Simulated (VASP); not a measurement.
# FeCuSO (P4/nmm) in VASP: a series of runs

Aim: see how the results for FeCuSO move with the level of theory and the settings. Levels: PBE, PBE+D3(BJ). Tasks: single point.

All numbers are computed with VASP 6.6.1; they aren't measurements. Logs are shortened: lines on timing, memory, paths and dates and some standing lists are left out, and cuts for length are marked.

### Step 1. The cell of the first run

It takes space group P4/nmm (No. 129, tetragonal). The conventional cell has a = 3.786 Å, b = 3.786 Å, c = 8.565 Å, α = 90.00°, β = 90.00°, γ = 90.00°. Within 3.1 Å of Cu (site symmetry -4m2) lie 4 S at 2.32 Å and 4 Cu at 2.68 Å. Within 3.1 Å of S (site symmetry 4mm) lie 4 Cu at 2.32 Å. Within 2.7 Å of Fe (site symmetry -4m2) lie 4 O at 2.00 Å and 4 Fe at 2.68 Å. Within 2.6 Å of O (site symmetry 4mm) lie 4 Fe at 2.00 Å.

### Step 2. Single point, PBE

INCAR reads:

```
SYSTEM = FeCuSO
PREC = Accurate ; ENCUT = 700
EDIFF = 1E-6 ; ISMEAR = -1
SIGMA = 0.1 ; LREAL = .False.
LASPH = .True. ; NELM = 120
ALGO = Normal ; ISIF = 2
LWAVE = .False. ; LCHARG = .False.
GGA = PE ; NBANDS = 57
GGA_COMPAT = .False.
```

KPOINTS reads:

```
regular mesh
0
Gamma
  5 5 2
  0 0 0
```

POSCAR reads:

```
FeCuSO
1.0
    3.7863880000      0.0000000000      0.0000000000
    0.0000000000      3.7863880000      0.0000000000
    0.0000000000      0.0000000000      8.5646720000
Cu S Fe O
2 2 2 2
Direct
    0.7500000000      0.2500000000      0.5000000000
    0.2500000000      0.7500000000      0.5000000000
    0.2500000000      0.2500000000      0.3442000000
    0.7500000000      0.7500000000      0.6558000000
    0.2500000000      0.7500000000      0.0000000000
    0.7500000000      0.2500000000      0.0000000000
    0.2500000000      0.2500000000      0.9256000000
    0.7500000000      0.7500000000      0.0744000000
```

Potentials or basis: VASP PAW PBE potentials, release 64 (Cu_sv_GW, S, Fe_sv, O).

Launch:

```console
$ cat potpaw_PBE.64/Cu_sv_GW/POTCAR potpaw_PBE.64/S/POTCAR potpaw_PBE.64/Fe_sv/POTCAR potpaw_PBE.64/O/POTCAR > POTCAR
$ mpirun -np 1 vasp_std > vasp.out
```

OUTCAR:

```text
SYSTEM = FeCuSO
   PREC = Accurate
   ENCUT = 700
   EDIFF = 1E-6
   ISMEAR = -1
   LREAL = .False.
   LASPH = .True.
   NELM = 120
   ISIF = 2
   GGA = PE

 ion  position               nearest neighbor table
   1  0.750  0.250  0.500-   3 2.32   4 2.32   4 2.32   3 2.32
   2  0.250  0.750  0.500-   3 2.32   4 2.32   3 2.32   4 2.32
   3  0.250  0.250  0.344-   1 2.32   2 2.32   2 2.32   1 2.32
   4  0.750  0.750  0.656-   1 2.32   2 2.32   1 2.32   2 2.32
   5  0.250  0.750  0.000-   7 2.00   8 2.00   7 2.00   8 2.00
   6  0.750  0.250  0.000-   7 2.00   8 2.00   8 2.00   7 2.00
   7  0.250  0.250  0.926-   5 2.00   6 2.00   5 2.00   6 2.00
   8  0.750  0.750  0.074-   5 2.00   6 2.00   6 2.00   5 2.00

  LATTYP: Found a simple tetragonal cell.
 ALAT       =     3.7863880000
 C/A-ratio  =     2.2619636445

  Lattice vectors:

 A1 = (   3.7863880000,   0.0000000000,   0.0000000000)
 A2 = (   0.0000000000,   3.7863880000,   0.0000000000)
 A3 = (   0.0000000000,   0.0000000000,   8.5646720000)

Analysis of symmetry for initial positions (statically):
=====================================================================
 Subroutine PRICEL returns:
 Original cell was already a primitive cell.

 Routine SETGRP: Setting up the symmetry group for a
 simple tetragonal supercell.

 Subroutine GETGRP returns: Found 16 space group operations
 (whereof  4 operations were pure point group operations)
 out of a pool of 16 trial point group operations.

The static configuration has the point symmetry C_2h.
 The point group associated with its full space group is D_4h.

Analysis of symmetry for dynamics (positions and initial velocities):
=====================================================================
 Subroutine PRICEL returns:
 Original cell was already a primitive cell.

 Routine SETGRP: Setting up the symmetry group for a
 simple tetragonal supercell.

 Subroutine GETGRP returns: Found 16 space group operations
 (whereof  4 operations were pure point group operations)
 out of a pool of 16 trial point group operations.

The dynamic configuration has the point symmetry C_2h.
 The point group associated with its full space group is D_4h.

 Subroutine INISYM returns: Found 16 space group operations
 (whereof  4 operations are pure point group operations),
 and found     1 'primitive' translations

----------------------------------------------------------------------------------------

                                     Primitive cell

  volume of cell :     122.7894

  direct lattice vectors                    reciprocal lattice vectors
     3.786388000  0.000000000  0.000000000     0.264103943  0.000000000  0.000000000
     0.000000000  3.786388000  0.000000000     0.000000000  0.264103943  0.000000000
     0.000000000  0.000000000  8.564672000     0.000000000  0.000000000  0.116758704

  length of vectors
     3.786388000  3.786388000  8.564672000     0.264103943  0.264103943  0.116758704

  position of ions in fractional coordinates (direct lattice)
     0.750000000  0.250000000  0.500000000
     0.250000000  0.750000000  0.500000000
     0.250000000  0.250000000  0.344200000
     0.750000000  0.750000000  0.655800000
     0.250000000  0.750000000  0.000000000
     0.750000000  0.250000000  0.000000000
     0.250000000  0.250000000  0.925600000
     0.750000000  0.750000000  0.074400000

  ion indices of the primitive-cell ions
   primitive index   ion index
                 1           1
                 2           2
                 3           3
                 4           4
                 5           5
                 6           6
                 7           7
                 8           8

----------------------------------------------------------------------------------------

 KPOINTS: regular mesh

Automatic generation of k-mesh.
 Grid dimensions read from file:
 generate k-points for:    5    5    2

 Generating k-lattice:

  Cartesian coordinates                     Fractional coordinates (reciprocal lattice)
     0.052820789  0.000000000  0.000000000     0.200000000  0.000000000  0.000000000
     0.000000000  0.052820789  0.000000000     0.000000000  0.200000000  0.000000000
     0.000000000  0.000000000  0.058379352     0.000000000  0.000000000  0.500000000

  Length of vectors
     0.052820789  0.052820789  0.058379352

  Shift w.r.t. Gamma in fractional coordinates (k-lattice)
     0.000000000  0.000000000  0.000000000

 Subroutine IBZKPT returns following result:
 ===========================================

 Found     12 irreducible k-points:

 Following reciprocal coordinates:
            Coordinates               Weight
  0.000000  0.000000  0.000000      1.000000
  0.200000  0.000000  0.000000      4.000000
  0.400000  0.000000  0.000000      4.000000
  0.200000  0.200000  0.000000      4.000000
  0.400000  0.200000  0.000000      8.000000
  0.400000  0.400000  0.000000      4.000000
  0.000000  0.000000  0.500000      1.000000
  0.200000  0.000000  0.500000      4.000000
  0.400000  0.000000  0.500000      4.000000
  0.200000  0.200000  0.500000      4.000000
  0.400000  0.200000  0.500000      8.000000
  0.400000  0.400000  0.500000      4.000000
   k-points           NKPTS =     12   k-points in BZ     NKDIM =     12   number of bands    NBANDS=     57
   number of dos      NEDOS =    301   number of ions     NIONS =      8
   total plane-waves  NPLWV = 103680
   dimension x,y,z NGX =    36 NGY =   36 NGZ =   80
   dimension x,y,z NGXF=    72 NGYF=   72 NGZF=  160
   ions per type =               2   2   2   2
   NGX,Y,Z   is equivalent  to a cutoff of  15.81, 15.81, 15.53 a.u.
   NGXF,Y,Z  is equivalent  to a cutoff of  31.61, 31.61, 31.06 a.u.
 SYSTEM =  FeCuSO
   PREC   = accura    normal or accurate (medium, high low for compatibility)
   ISTART =      0    job   : 0-new  1-cont  2-samecut
   ICHARG =      2    charge: 1-file 2-atom 10-const
   ISPIN  =      1    spin polarized calculation?
   LNONCOLLINEAR =      F non collinear calculations
   LSORBIT =      F    spin-orbit coupling
   LASPH  =      T    aspherical Exc in radial PAW
   ENCUT  =  700.0 eV  51.45 Ry    7.17 a.u.   8.17  8.17 18.48*2*pi/ulx,y,z
   NELM   =    120;   NELMIN=  2; NELMDL= -5     # of ELM steps
   EDIFF  = 0.1E-05   stopping-criterion for ELM
   LREAL  =      F    real-space projection
   EDIFFG = 0.1E-04   stopping-criterion for IOM
   NSW    =      0    number of steps for IOM
   IBRION =     -1    ionic relax: 0-MD 1-quasi-New 2-CG
   NFREE  =      0    steps in history (QN), initial steepest desc. (CG)
   ISIF   =      2    stress and relaxation
   ISYM   =      2    0-nonsym 1-usesym 2-fastsym
   POTIM  = 0.5000    time-step for ionic-motion
   TEBEG  =    0.0;   TEEND  =   0.0 temperature during run
   PSTRESS=    0.0 pullay stress
   NELECT =      94.0000    total number of electrons
   NUPDOWN=      -1.0000    fix difference up-down
   EMIN   =  10.00;   EMAX   =-10.00  energy-range for DOS
   EFERMI =   0.00;   METHOD = LEGACY
   ISMEAR =    -1;   SIGMA  =   0.10  broadening in eV -4-tet -1-fermi 0-gaus
   EFERMI_NEDOS =   21; number of points for ismear=-14 and -15
   IALGO  =     38    algorithm
   IMIX   =      4    mixing-type and parameters
     AMIX     =   0.40;   BMIX     =  1.00
     AMIX_MAG =   1.60;   BMIX_MAG =  1.00
  volume/ion in A,a.u.               =      15.35       103.58
  Fermi-wavevector in a.u.,A,eV,Ry     =   1.497604  2.830062 30.515407  2.242819
  Thomas-Fermi vector in A             =   2.609471
   LORBIT       =      0    0 simple, 1 ext, 2 COOP (PROOUT), +10 PAW based schemes
   GGA     = PE    functional components
   LHFCALC =     F    Hartree Fock is set to
   AEXX    =    0.0000 exact exchange contribution
   IVDW    =     0    specifies the selected vdW correction
   LEPSILON=     F    determine dielectric tensor
   LRPA    =     F    only Hartree local field effects (RPA)
 non-spin polarized calculation
  energy-cutoff  :      700.00
  volume of cell :      122.79
 maximum number of plane-waves:      5190
 NGX is ok and might be reduce to    36
   NGX = 17   NGY = 17   NGZ = 37

 number of electron      93.9999955 magnetization

 Free energy of the ion-electron system (eV)
  ---------------------------------------------------
  ext. energy  EPLUGINS =         0.00000000
  ---------------------------------------------------
  free energy    TOTEN  =       -43.99576251 eV

  energy without entropy =      -43.57927851  energy(sigma->0) =      -43.78752051

 E-fermi :   4.9180     XC(G=0): -10.4852

 val. band max:        4.8900905913   @ k =   0.0000   0.0000   0.0000
 cond. band min:       4.9314863059   @ k =   0.4000   0.4000   0.5000
 fundamental gap:      0.0413957146
 Fermi energy:         4.9179952249

 k-point     1 :       0.0000    0.0000    0.0000
  band No.  band energies     occupation
      1    -107.5358      2.00000
      2    -107.5310      2.00000
      3     -82.1369      2.00000
      4     -82.1119      2.00000
      5     -64.9398      2.00000
      6     -64.9335      2.00000
[... 49 lines left out ...]
     56       9.9552      0.00000
     57      11.0539      0.00000

 k-point     2 :       0.2000    0.0000    0.0000
  band No.  band energies     occupation
      1    -107.5355      2.00000
      2    -107.5315      2.00000
      3     -82.1345      2.00000
      4     -82.1143      2.00000
      5     -64.9393      2.00000
      6     -64.9344      2.00000
[... 49 lines left out ...]
     56      10.3386      0.00000
     57      11.2272      0.00000

 k-point     3 :       0.4000    0.0000    0.0000
  band No.  band energies     occupation
      1    -107.5342      2.00000
      2    -107.5327      2.00000
      3     -82.1282      2.00000
      4     -82.1205      2.00000
      5     -64.9378      2.00000
      6     -64.9359      2.00000
[... 49 lines left out ...]
     56      10.6860      0.00000
     57      12.0068      0.00000

 k-point     4 :       0.2000    0.2000    0.0000
  band No.  band energies     occupation
      1    -107.5351      2.00000
      2    -107.5318      2.00000
      3     -82.1325      2.00000
      4     -82.1162      2.00000
      5     -64.9389      2.00000
      6     -64.9348      2.00000
[... 49 lines left out ...]
     56      10.7448      0.00000
     57      11.1630      0.00000

 k-point     5 :       0.4000    0.2000    0.0000
  band No.  band energies     occupation
      1    -107.5339      2.00000
      2    -107.5328      2.00000
      3     -82.1274      2.00000
      4     -82.1212      2.00000
      5     -64.9373      2.00000
      6     -64.9360      2.00000
[... 49 lines left out ...]
     56      10.7693      0.00000
     57      11.9384      0.00000

 k-point     6 :       0.4000    0.4000    0.0000
  band No.  band energies     occupation
      1    -107.5339      2.00000
      2    -107.5333      2.00000
      3     -82.1255      2.00000
      4     -82.1231      2.00000
      5     -64.9371      2.00000
      6     -64.9366      2.00000
[... 49 lines left out ...]
     56      10.7760      0.00000
     57      12.1121      0.00000

 k-point     7 :       0.0000    0.0000    0.5000
  band No.  band energies     occupation
      1    -107.5357      2.00000
      2    -107.5313      2.00000
      3     -82.1369      2.00000
      4     -82.1119      2.00000
      5     -64.9393      2.00000
      6     -64.9342      2.00000
[... 49 lines left out ...]
     56       9.4598      0.00000
     57      11.0569      0.00000

 k-point     8 :       0.2000    0.0000    0.5000
  band No.  band energies     occupation
      1    -107.5353      2.00000
      2    -107.5315      2.00000
      3     -82.1345      2.00000
      4     -82.1143      2.00000
      5     -64.9390      2.00000
      6     -64.9344      2.00000
[... 49 lines left out ...]
     56      10.9391      0.00000
     57      11.5099      0.00000

 k-point     9 :       0.4000    0.0000    0.5000
  band No.  band energies     occupation
      1    -107.5342      2.00000
      2    -107.5326      2.00000
      3     -82.1282      2.00000
      4     -82.1205      2.00000
      5     -64.9377      2.00000
      6     -64.9358      2.00000
[... 49 lines left out ...]
     56      10.9611      0.00000
     57      12.2461      0.00000

 k-point    10 :       0.2000    0.2000    0.5000
  band No.  band energies     occupation
      1    -107.5349      2.00000
      2    -107.5320      2.00000
      3     -82.1325      2.00000
      4     -82.1162      2.00000
      5     -64.9386      2.00000
      6     -64.9350      2.00000
[... 49 lines left out ...]
     56      11.1083      0.00000
     57      11.9422      0.00000

 k-point    11 :       0.4000    0.2000    0.5000
  band No.  band energies     occupation
      1    -107.5341      2.00000
      2    -107.5328      2.00000
      3     -82.1274      2.00000
      4     -82.1212      2.00000
      5     -64.9374      2.00000
      6     -64.9360      2.00000
[... 49 lines left out ...]
     56      10.8230      0.00000
     57      11.6516      0.00000

 k-point    12 :       0.4000    0.4000    0.5000
  band No.  band energies     occupation
      1    -107.5338      2.00000
      2    -107.5333      2.00000
      3     -82.1255      2.00000
      4     -82.1231      2.00000
      5     -64.9369      2.00000
      6     -64.9364      2.00000
[... 49 lines left out ...]
     56      10.3999      0.00000
     57      11.2315      0.00000

------------------------ aborting loop because EDIFF is reached ----------------------------------------

  FORCE on cell =-STRESS in cart. coord.  units (eV):
  Direction    XX          YY          ZZ          XY          YZ          ZX
  --------------------------------------------------------------------------------------
  -------------------------------------------------------------------------------------
  Total       -9.1032101     -9.1032101     -3.1634952      0.0000000     -0.0000000      0.0000000
  in kB     -118.7802362   -118.7802362    -41.2778238      0.0000000     -0.0000000      0.0000000
  external PRESSURE =     -92.9460987 kB  Pullay stress =       0.0000000 kB

 VOLUME and BASIS-vectors are now :
 -----------------------------------------------------------------------------
  energy-cutoff  :      700.00
  volume of cell :      122.79
      direct lattice vectors                 reciprocal lattice vectors
     3.786388000  0.000000000  0.000000000     0.264103943  0.000000000  0.000000000
     0.000000000  3.786388000  0.000000000     0.000000000  0.264103943  0.000000000
     0.000000000  0.000000000  8.564672000     0.000000000  0.000000000  0.116758704

 POSITION                                       TOTAL-FORCE (eV/Angst)
 -----------------------------------------------------------------------------------
      2.83979      0.94660      4.28234        -0.000000      0.000000     -0.000000
      0.94660      2.83979      4.28234        -0.000000      0.000000      0.000000
      0.94660      0.94660      2.94796         0.000000     -0.000000     -0.151713
      2.83979      2.83979      5.61671         0.000000     -0.000000      0.151713
      0.94660      2.83979      0.00000         0.000000     -0.000000      0.000000
      2.83979      0.94660      0.00000         0.000000     -0.000000      0.000000
      0.94660      0.94660      7.92746         0.000000     -0.000000      0.841864
      2.83979      2.83979      0.63721         0.000000     -0.000000     -0.841864
 -----------------------------------------------------------------------------------
    total drift:                                0.000000      0.000000      0.000000

  FREE ENERGIE OF THE ION-ELECTRON SYSTEM (eV)
  ---------------------------------------------------
  free  energy   TOTEN  =       -43.9957625106 eV

  energy  without entropy=      -43.5792785130  energy(sigma->0) =      -43.78752051
```

Run time: 2.6 min. Hardware: 1 thread of Intel Xeon 6975P-C (Granite Rapids), shared host; peak memory 0.39 GiB.

Results:

| Quantity | Value |
| --- | --- |
| Free energy | -43.9958 eV |
| Pressure | -9.3 GPa |
| Largest force | 0.842 eV/Å |
| Band gap on the k mesh | zero (bands 47 and 48 overlap by 0.68 eV) |

Forces in eV/Å, atoms in the order of the input:
```
Cu   0.000  0.000  0.000
Cu   0.000  0.000  0.000
S    0.000  0.000 -0.152
S    0.000  0.000  0.152
Fe   0.000  0.000  0.000
Fe   0.000  0.000  0.000
O    0.000  0.000  0.842
O    0.000  0.000 -0.842
```

Levels at points of the mesh, in eV from the Fermi level:
```
           k point  band 42  band 43  band 44  band 45  band 46  band 47  band 48  band 49
(0.00, 0.00, 0.00)    -0.23    -0.05    -0.03    -0.03     0.15     0.18     0.33     0.33
(0.00, 0.00, 0.50)    -0.61    -0.23    -0.07    -0.07     0.18     0.41     0.41     0.65
```

Caveat: the k points lie up to 0.37 Å⁻¹ apart, too coarse for converged energies and pressures of a metal; the run has no spin polarisation; semilocal functionals often make such compounds metallic where correlation or magnetic order opens a gap, which also shifts bond lengths. Spin polarisation is off, so any magnetic state and its effect on volume and gap are missing.

(Continued in part 2 of 2.)
